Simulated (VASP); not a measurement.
# Fe (Fd-3m) in VASP: notebook

Runs on Fe. Level: revPBE. Tasks: single point, relaxation of cell and atoms.

All numbers are computed with VASP 6.6.1; they aren't measurements. Logs are shortened: lines on timing, memory, paths and dates and some standing lists are left out, and cuts for length are marked.

## (1) The cell of the first run

The structure is cubic, space group Fd-3m (No. 227). The conventional cell has a = 5.094 Å, b = 5.094 Å, c = 5.094 Å, α = 90.00°, β = 90.00°, γ = 90.00°. Fe (site symmetry -43m) has 4 Fe at 2.21 Å within 2.9 Å.

## (2) Single point, revPBE (volume scaled by 1.12)

INCAR reads:

```
  PREC = Accurate
  ENCUT = 520
  EDIFF = 1E-6
  ISMEAR = -1
  SIGMA = 0.1
  LREAL = F
  LASPH = T
  NELM = 80
  ALGO = Normal
  ISIF = 2
  LWAVE = F
  LCHARG = F
  GGA = RE
  NBANDS = 15
```

KPOINTS reads:

```
Automatic mesh
0
Gamma
  13 13 13
```

POSCAR reads:

```
Fe
1.0
    0.0000000000      2.5471231111      2.5471231111
    2.5471231111      0.0000000000      2.5471231111
    2.5471231111      2.5471231111      0.0000000000
Fe
2
Direct
    0.1250000000      0.1250000000      0.1250000000
    0.8750000000      0.8750000000      0.8750000000
```

Potentials or basis: VASP PAW PBE potentials, release 64 (Fe).

The run is started by

```console
$ cat potpaw_PBE.64/Fe/POTCAR > POTCAR
$ mpirun -np 1 vasp_std > vasp.out
```

OUTCAR:

```text
PREC = Accurate
   ENCUT = 520
   EDIFF = 1E-6
   ISMEAR = -1
   LREAL = F
   LASPH = T
   NELM = 80
   ISIF = 2
   GGA = RE

 ion  position               nearest neighbor table
   1  0.125  0.125  0.125-   2 2.21   2 2.21   2 2.21   2 2.21
   2  0.875  0.875  0.875-   1 2.21   1 2.21   1 2.21   1 2.21

  LATTYP: Found a face centered cubic cell.
 ALAT       =     5.0942462222

  Lattice vectors:

 A1 = (   0.0000000000,   2.5471231111,   2.5471231111)
 A2 = (   2.5471231111,   0.0000000000,   2.5471231111)
 A3 = (   2.5471231111,   2.5471231111,   0.0000000000)

Analysis of symmetry for initial positions (statically):
=====================================================================
 Subroutine PRICEL returns:
 Original cell was already a primitive cell.

 Routine SETGRP: Setting up the symmetry group for a
 face centered cubic supercell.

 Subroutine GETGRP returns: Found 48 space group operations
 (whereof 12 operations were pure point group operations)
 out of a pool of 48 trial point group operations.

The static configuration has the point symmetry D_3d.
 The point group associated with its full space group is O_h .

Analysis of symmetry for dynamics (positions and initial velocities):
=====================================================================
 Subroutine PRICEL returns:
 Original cell was already a primitive cell.

 Routine SETGRP: Setting up the symmetry group for a
 face centered cubic supercell.

 Subroutine GETGRP returns: Found 48 space group operations
 (whereof 12 operations were pure point group operations)
 out of a pool of 48 trial point group operations.

The dynamic configuration has the point symmetry D_3d.
 The point group associated with its full space group is O_h .

 Subroutine INISYM returns: Found 48 space group operations
 (whereof 12 operations are pure point group operations),
 and found     1 'primitive' translations

----------------------------------------------------------------------------------------

                                     Primitive cell

  volume of cell :      33.0506

  direct lattice vectors                    reciprocal lattice vectors
     0.000000000  2.547123111  2.547123111    -0.196299895  0.196299895  0.196299895
     2.547123111  0.000000000  2.547123111     0.196299895 -0.196299895  0.196299895
     2.547123111  2.547123111  0.000000000     0.196299895  0.196299895 -0.196299895

[... 85 lines left out ...]
   EDIFFG = 0.1E-04   stopping-criterion for IOM
   NSW    =      0    number of steps for IOM
   IBRION =     -1    ionic relax: 0-MD 1-quasi-New 2-CG
   NFREE  =      0    steps in history (QN), initial steepest desc. (CG)
   ISIF   =      2    stress and relaxation
   ISYM   =      2    0-nonsym 1-usesym 2-fastsym
   POTIM  = 0.5000    time-step for ionic-motion
   TEBEG  =    0.0;   TEEND  =   0.0 temperature during run
   PSTRESS=    0.0 pullay stress
   NELECT =      16.0000    total number of electrons
   NUPDOWN=      -1.0000    fix difference up-down
   EMIN   =  10.00;   EMAX   =-10.00  energy-range for DOS
   EFERMI =   0.00;   METHOD = LEGACY
   ISMEAR =    -1;   SIGMA  =   0.10  broadening in eV -4-tet -1-fermi 0-gaus
   EFERMI_NEDOS =   21; number of points for ismear=-14 and -15
   IALGO  =     38    algorithm
   IMIX   =      4    mixing-type and parameters
     AMIX     =   0.40;   BMIX     =  1.00
     AMIX_MAG =   1.60;   BMIX_MAG =  1.00
  volume/ion in A,a.u.               =      16.53       111.52
  Fermi-wavevector in a.u.,A,eV,Ry     =   1.285449  2.429147 22.481987  1.652379
  Thomas-Fermi vector in A             =   2.417583
   LORBIT       =      0    0 simple, 1 ext, 2 COOP (PROOUT), +10 PAW based schemes
   GGA     = RE    functional components
   LHFCALC =     F    Hartree Fock is set to
   AEXX    =    0.0000 exact exchange contribution
   IVDW    =     0    specifies the selected vdW correction
   LEPSILON=     F    determine dielectric tensor
   LRPA    =     F    only Hartree local field effects (RPA)
 non-spin polarized calculation
  energy-cutoff  :      520.00
  volume of cell :       33.05
 maximum number of plane-waves:       911
   NGX = 13   NGY = 13   NGZ = 13

 number of electron      16.0000014 magnetization

 Free energy of the ion-electron system (eV)
  ---------------------------------------------------
  ext. energy  EPLUGINS =         0.00000000
  ---------------------------------------------------
  free energy    TOTEN  =       -13.02920440 eV

  energy without entropy =      -12.92992310  energy(sigma->0) =      -12.97956375

 E-fermi :   2.6564     XC(G=0): -10.7734

 val. band max:        2.6403767107   @ k =  -0.1538   0.1538   0.0000
 cond. band min:       2.6634775063   @ k =   0.4615   0.2308   0.0000
 fundamental gap:      0.0231007956
 Fermi energy:         2.6564341431

 k-point     1 :       0.0000    0.0000    0.0000
  band No.  band energies     occupation
      1      -3.3901      2.00000
      2       0.3762      2.00000
      3       0.3762      2.00000
      4       0.5506      2.00000
      5       0.5506      2.00000
      6       0.5506      2.00000
      7       2.3224      1.93160
      8       2.3224      1.93160
      9       2.3224      1.93160
     10       3.6440      0.00010
     11       3.6440      0.00010
     12      15.5898      0.00000
     13      15.5898      0.00000
     14      15.5898      0.00000
[... 401 lines left out ...]
      2      -0.0604      2.00000
      3       0.5389      2.00000
      4       0.5487      2.00000
      5       0.7867      2.00000
      6       1.0619      2.00000
      7       1.6137      1.99994
      8       2.7378      0.61428
      9       2.7577      0.53297
     10       3.3884      0.00132
     11       3.6946      0.00006
     12       5.4876      0.00000
     13      10.5375      0.00000
     14      10.6909      0.00000
     15      13.6858      0.00000

 [... further k-points ...]
[... 5 lines left out ...]
  --------------------------------------------------------------------------------------
  -------------------------------------------------------------------------------------
  Total       -2.7424497     -2.7424497     -2.7424497      0.0000000     -0.0000000      0.0000000
  in kB     -132.9442183   -132.9442183   -132.9442183      0.0000000     -0.0000000      0.0000000
  external PRESSURE =    -132.9442183 kB  Pullay stress =       0.0000000 kB

 VOLUME and BASIS-vectors are now :
 -----------------------------------------------------------------------------
  energy-cutoff  :      520.00
  volume of cell :       33.05
      direct lattice vectors                 reciprocal lattice vectors
     0.000000000  2.547123111  2.547123111    -0.196299895  0.196299895  0.196299895
     2.547123111  0.000000000  2.547123111     0.196299895 -0.196299895  0.196299895
     2.547123111  2.547123111  0.000000000     0.196299895  0.196299895 -0.196299895

 POSITION                                       TOTAL-FORCE (eV/Angst)
 -----------------------------------------------------------------------------------
      0.63678      0.63678      0.63678        -0.000000     -0.000000     -0.000000
      4.45747      4.45747      4.45747         0.000000      0.000000      0.000000
 -----------------------------------------------------------------------------------
    total drift:                                0.000000     -0.000000     -0.000000

  FREE ENERGIE OF THE ION-ELECTRON SYSTEM (eV)
  ---------------------------------------------------
  free  energy   TOTEN  =       -13.0292043992 eV

  energy  without entropy=      -12.9299230963  energy(sigma->0) =      -12.97956375
```

Wall time 18 s (1 thread of Intel Xeon Platinum 8559C (Emerald Rapids), shared host); peak memory 0.17 GiB.

What came out:

```yaml
Free_energy: -13.0292 eV
Pressure: -13.3 GPa
Band_gap_on_the_k_mesh: zero (band 8 reaches 2.97 eV, above the bottom of band 9 at 2.31 eV)
```

Caveat: the cell differs from its parent crystal (volume scaled by 1.12); the PAW data sets were made with another functional, which shifts forces and pressure a little; the run has no spin polarisation. Spin polarisation is off, so any magnetic state and its effect on volume and gap are missing.

## (3) Single point, revPBE

This run uses another cell than the first one, of 14.75 Å³/atom, 0.893 times its volume.

INCAR reads:

```
PREC     = Accurate       # precision mode
ENCUT    = 520            # plane-wave cutoff, eV
EDIFF    = 1E-6           # SCF threshold, eV
ISMEAR   = -1             # smearing method
SIGMA    = 0.1            # smearing width, eV
LREAL    = F              # projectors in reciprocal space
LASPH    = T              # aspherical terms in the spheres
NELM     = 100            # most SCF steps
ALGO     = Normal         # electronic algorithm
ISIF     = 2              # what is computed and relaxed
LWAVE    = F              # write WAVECAR
LCHARG   = F              # write CHGCAR
GGA      = RE             # functional
NBANDS   = 15             # bands
```

KPOINTS reads:

```
regular mesh
0
Gamma
  18 18 18
```

POSCAR reads:

```
Fe
1.0
    0.0000000000      2.4526971635      2.4526971635
    2.4526971635      0.0000000000      2.4526971635
    2.4526971635      2.4526971635      0.0000000000
Fe
2
Direct
    0.1250000000      0.1250000000      0.1250000000
    0.8750000000      0.8750000000      0.8750000000
```

Potentials or basis: VASP PAW PBE potentials, release 64 (Fe).

The run is started by

```console
$ cat potpaw_PBE.64/Fe/POTCAR > POTCAR
$ mpirun -np 1 vasp_std > vasp.out
```

OUTCAR:

```text
PREC = Accurate
   ENCUT = 520
   EDIFF = 1E-6
   ISMEAR = -1
   LREAL = F
   LASPH = T
   NELM = 100
   ISIF = 2
   GGA = RE

 ion  position               nearest neighbor table
   1  0.125  0.125  0.125-   2 2.12   2 2.12   2 2.12   2 2.12
   2  0.875  0.875  0.875-   1 2.12   1 2.12   1 2.12   1 2.12

  LATTYP: Found a face centered cubic cell.
 ALAT       =     4.9053943270

  Lattice vectors:

[... 617 lines left out ...]
     15      17.0599      0.00000

 [... further k-points ...]

------------------------ aborting loop because EDIFF is reached ----------------------------------------

  FORCE on cell =-STRESS in cart. coord.  units (eV):
  Direction    XX          YY          ZZ          XY          YZ          ZX
  --------------------------------------------------------------------------------------
  -------------------------------------------------------------------------------------
  Total       -0.2398124     -0.2398124     -0.2398124      0.0000000     -0.0000000      0.0000000
  in kB      -13.0202823    -13.0202823    -13.0202823      0.0000000     -0.0000000      0.0000000
  external PRESSURE =     -13.0202823 kB  Pullay stress =       0.0000000 kB

 VOLUME and BASIS-vectors are now :
 -----------------------------------------------------------------------------
  energy-cutoff  :      520.00
  volume of cell :       29.51
      direct lattice vectors                 reciprocal lattice vectors
     0.000000000  2.452697163  2.452697163    -0.203857210  0.203857210  0.203857210
     2.452697163  0.000000000  2.452697163     0.203857210 -0.203857210  0.203857210
     2.452697163  2.452697163  0.000000000     0.203857210  0.203857210 -0.203857210

 POSITION                                       TOTAL-FORCE (eV/Angst)
 -----------------------------------------------------------------------------------
      0.61317      0.61317      0.61317         0.000000      0.000000      0.000000
      4.29222      4.29222      4.29222        -0.000000     -0.000000     -0.000000
 -----------------------------------------------------------------------------------
    total drift:                                0.000000     -0.000000     -0.000000

  FREE ENERGIE OF THE ION-ELECTRON SYSTEM (eV)
  ---------------------------------------------------
  free  energy   TOTEN  =       -13.2052512153 eV

  energy  without entropy=      -13.1189288651  energy(sigma->0) =      -13.16209004
```

It took 38 s on 1 thread of Intel Xeon Platinum 8559C (Emerald Rapids), shared host; peak memory 0.21 GiB.

Results:

```yaml
Free_energy: -13.2053 eV
Pressure: -1.3 GPa
Band_gap_on_the_k_mesh: zero (band 8 reaches 3.83 eV, above the bottom of band 9 at 3.14 eV)
```

Caveat: the PAW data sets were made with another functional, which shifts forces and pressure a little; the run has no spin polarisation. Spin polarisation is off, so any magnetic state and its effect on volume and gap are missing.

## (4) Single point, revPBE

This run uses another cell than the first one, of 14.75 Å³/atom, 0.893 times its volume.

INCAR reads:

```
ALGO = Normal ; EDIFF = 1E-6
ENCUT = 600 ; GGA = RE
GGA_COMPAT = False ; ISIF = 2
ISMEAR = -1 ; LASPH = True
LCHARG = True ; LELF = True
LREAL = False ; LVHAR = True
LWAVE = False ; NBANDS = 15
NELM = 120 ; PREC = Accurate
SIGMA = 0.1
```

KPOINTS reads:

```
k-points
0
Gamma
  11 11 11
```

POSCAR is that of step 3.

The run is started by

```console
$ cat potpaw_PBE.64/Fe/POTCAR > POTCAR
$ mpirun -np 1 vasp_std > vasp.out
```

It took 41 s on 1 thread of AMD EPYC 7R43 (Zen 3), shared host; peak memory 0.13 GiB.

It converged, with:

```yaml
Free_energy: -13.2044 eV
Pressure: -1.4 GPa
Band_gap_on_the_k_mesh: zero (band 8 reaches 3.77 eV, above the bottom of band 9 at 3.14 eV)
```

Levels at points of the mesh, in eV from the Fermi level:
```tsv
k point	band 5	band 6	band 7	band 8	band 9	band 10	band 11	band 12
(0.00, 0.00, 0.00)	-2.39	-2.39	-0.39	-0.39	-0.39	1.18	1.18	14.07
```

Caveat: the PAW data sets were made with another functional, which shifts forces and pressure a little; the run has no spin polarisation.

## (5) Relaxation of cell and atoms, revPBE

This run uses another cell than the first one, of 15.90 Å³/atom, 0.962 times its volume.

INCAR reads:

```
PREC = Accurate ; ENCUT = 600
EDIFF = 1E-7 ; ISMEAR = -1
SIGMA = 0.1 ; LREAL = F
LASPH = T ; NELM = 120
ALGO = Normal ; ISIF = 3
LWAVE = F ; LCHARG = F
GGA = RE ; IBRION = 2
NSW = 80 ; EDIFFG = -0.01
GGA_COMPAT = F ; NELMIN = 4
```

KPOINTS reads:

```
Automatic mesh
0
Gamma
  11 11 11
```

POSCAR reads:

```
Fe
1.0
    0.0000000000      2.5145090540      2.5145090540
    2.5145090540      0.0000000000      2.5145090540
    2.5145090540      2.5145090540      0.0000000000
Fe
2
Direct
    0.1250000000      0.1250000000      0.1250000000
    0.8750000000      0.8750000000      0.8750000000
```

The run is started by

```console
$ cat potpaw_PBE.64/Fe/POTCAR > POTCAR
$ mpirun -np 1 vasp_std > vasp.out
```

Wall time 97 s (1 thread of AMD EPYC 7R43 (Zen 3), shared host); peak memory 0.14 GiB.

It converged, with:

| Quantity | Value |
| --- | --- |
| Free energy | -13.2064 eV |
| Relaxed volume | 14.62 Å³/atom |
| Relaxed cell | a = 3.458 Å, b = 3.458 Å, c = 3.458 Å, α = 60.00°, β = 60.00°, γ = 60.00° |
| Space group after relaxing (to 0.05 Å) | Fd-3m (No. 227) |
| Energy gained by relaxing | 43.3 meV/atom |
| Ionic steps | 3 |
| Pressure after relaxing | -0.1 GPa |
| Band gap on the k mesh | zero (band 8 reaches 3.85 eV, above the bottom of band 9 at 3.21 eV) |

Step by step:
```
step  energy change (eV)  largest force (eV/Å)  pressure (GPa)  volume (Å³)
   1              0.0000                0.0000           -9.98        31.80
   2             -0.0335                0.0000           10.21        27.46
   3             -0.0866                0.0000           -0.08        29.24
```

Final structure:
```yaml
crystal:
  lattice:
    - [0.00000, 2.44516, 2.44516]
    - [2.44516, 0.00000, 2.44516]
    - [2.44516, 2.44516, 0.00000]
  atoms:
    - { symbol: Fe, position: [0.12500, 0.12500, 0.12500] }
    - { symbol: Fe, position: [0.87500, 0.87500, 0.87500] }
```

Levels at points of the mesh, in eV from the Fermi level:
| k point | band 5 | band 6 | band 7 | band 8 | band 9 | band 10 | band 11 | band 12 |
| --- | --- | --- | --- | --- | --- | --- | --- | --- |
| (0.00, 0.00, 0.00) | -2.42 | -2.42 | -0.39 | -0.39 | -0.39 | 1.20 | 1.20 | 14.16 |

Caveat: the PAW data sets were made with another functional, which shifts forces and pressure a little; the run has no spin polarisation. Spin polarisation is off, so any magnetic state and its effect on volume and gap are missing.

(Continued in part 2 of 2.)
